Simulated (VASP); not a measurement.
# AlAs: single point with RPBE

The system is AlAs.

```
As Al
1.0
     4.00279    0.00000    0.00000
     2.00140    3.46652    0.00000
     2.00140    1.15551    3.26826
As Al
1 1
Direct
  0.75000 0.75000 0.75000
  0.00000 0.00000 0.00000
```

```json
{
 "Program": "VASP 6.6.1",
 "Task": "single point",
 "Functional": "RPBE",
 "Potentials or basis": "VASP PAW PBE potentials, release 64 (As, Al)",
 "Cutoff": "500 eV",
 "k mesh": "8 × 8 × 8",
 "Occupations": "gaussian, width 0.05 eV",
 "Spin": "no spin polarisation",
 "Dipole correction": "no",
 "Further INCAR settings": "ALGO = Normal; EDIFF = 1e-06; NBANDS = 11"
}
```

| Property | Result |
| --- | --- |
| Pressure | 4.3 GPa |
| Band gap on the k mesh | 1.51 eV, indirect (least direct gap 2.19 eV) |

Levels at points of the mesh, in eV from the valence-band top:
```tsv
k point	band 1	band 2	band 3	band 4	band 5	band 6	band 7	band 8
(0.00, 0.00, 0.00)	-11.83	0.00	0.00	0.00	2.19	4.32	4.32	4.32
(0.50, 0.00, 0.00)	-10.41	-5.54	-0.82	-0.82	2.24	4.71	4.71	7.88
(0.50, 0.50, 0.00)	-9.86	-5.40	-2.17	-2.17	1.51	2.37	10.40	10.40
```

It took 15 s on 1 thread of Intel(R) Xeon(R) Platinum 8559C (Emerald Rapids) (shared host), peak memory 0.17 GiB.

Caveat: the PAW data sets were made with another functional, which shifts forces and pressure a little. As with any semilocal functional, this RPBE gap is likely too small.
